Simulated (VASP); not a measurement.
Wanted: the native input for a VASP 6.6.1 run.

| Item | Value |
| --- | --- |
| Task | single point |
| Functional | PBE |
| Potentials or basis | VASP PAW PBE potentials, release 64 (C, Sn_d) |
| Cutoff | 520 eV |
| k mesh | 1 × 1 × 1, shifted |
| Occupations | gaussian, width 0.01 eV |
| Spin | collinear spin |
| Fixed moment | 2 μB |
| Dipole correction | no |
| Further INCAR settings | LREAL = Auto; ALGO = Normal; EDIFF = 1e-06; NBANDS = 92 |

The structure of SnC30 (a cell with a defect) lies in POSCAR:

```
SnC30
1.0
   -3.5716218700      3.5716218700      3.5716218700
    3.5716218700     -3.5716218700      3.5716218700
    3.5716218700      3.5716218700     -3.5716218700
C Sn
30 1
Direct
    0.0036440751      0.0023625749      0.0033128420
    0.0036406088      0.2528176639      0.7528381832
   -0.0001922318      0.5005056607      0.5051437257
   -0.0001966632      0.7546360801      0.2509966604
    0.2554032351      0.0042364896      0.7547274885
    0.2513313228      0.2489943922      0.5051378260
    0.2513370912      0.7546460984     -0.0005220639
    0.5010495325      0.0282537294      0.5007301725
    0.5054601845      0.2489989647      0.2509930137
    0.5054551186      0.5005188848     -0.0005270162
    0.5010476646      0.7502200463      0.7787281265
    0.7550465917      0.0042211209      0.2550930970
    0.7531709017      0.2528188779      0.0033154615
    0.7550485790      0.5045774663      0.7547202051
    0.7790620086      0.7502114987      0.5007172402
    0.0036055700      0.0023092428      0.7527906588
    0.0016924644      0.2508725851      0.5010185653
   -0.0222783146      0.5048854903      0.2553905993
    0.0016773020      0.7505066926      0.0013417963
    0.2513026753      0.0061507137      0.5050965206
    0.2557093526      0.2269084757      0.2553835087
    0.2557276314      0.5048999349     -0.0226135618
    0.2513069313      0.7546030064      0.7566407623
    0.5054105289      0.0061521716      0.2509742847
    0.5013312717      0.2508742433      0.0013552160
    0.5054286826      0.5004884140      0.7566416299
    0.7531087406      0.0022906130      0.0032751844
    0.7531216190      0.2527821723      0.7527888668
    0.7569572378      0.5004741236      0.5050893755
    0.7569556269      0.7545830765      0.2509686424
    0.3783983510      0.6275833676      0.3780754591
```

The input as run:

INCAR

```
ALGO     = Normal         # electronic algorithm
EDIFF    = 1E-6           # SCF threshold, eV
ENCUT    = 520            # plane-wave cutoff, eV
GGA      = PE             # functional
GGA_COMPAT= F            
ISIF     = 2              # what is computed and relaxed
ISMEAR   = 0              # smearing method
ISPIN    = 2              # spin polarisation
LASPH    = T              # aspherical terms in the spheres
LCHARG   = F              # write CHGCAR
LORBIT   = 11             # projections on sites
LREAL    = Auto         
LWAVE    = F              # write WAVECAR
MAGMOM   = 0 0 0.02 0.02 0.02 0.02 0.02 0.14 0.02 0.02 0.14 0.02 0 0.02 0.14 0 0.02 0.14 0.02 0.02 0.14 0.14 0.02 0.02 0.02 0.02 0 0 0.02 0.02 0.04 # initial moments
NBANDS   = 92             # bands
NELM     = 200            # most SCF steps
NUPDOWN  = 2.0            # fixed moment
PREC     = Accurate       # precision mode
SIGMA    = 0.01           # smearing width, eV
```

KPOINTS

```
Automatic mesh
0
Gamma
  1 1 1
  0.25 0.25 0.25
```

Potentials or basis: VASP PAW PBE potentials, release 64 (C, Sn_d).

Run with:

```bash
$ cat potpaw_PBE.64/C/POTCAR potpaw_PBE.64/Sn_d/POTCAR > POTCAR
$ mpirun -np 1 vasp_std > vasp.out
```

It gave:

```
Pressure                                              : 25.5 GPa
Largest force                                         : 0.024 eV/Å
Net moment                                            : 2.00 μB per cell
Site moments                                          : C +0.00, +0.02, +0.03, +0.16 (each value once); Sn +0.14 μB
Valence electrons inside the program's atomic spheres : C 2.57, 2.61, 2.59, 2.62 (each value once); Sn 13.15
```

Caveat: the k points lie up to 1.24 Å⁻¹ apart, too coarse for converged energies, forces and pressures; the total moment is fixed, so each spin has its own Fermi level and the state may be an excited one.

It took 100 s on 1 thread of Intel(R) Xeon(R) Processor (Emerald Rapids), on a shared host, peak memory 0.4 GiB.
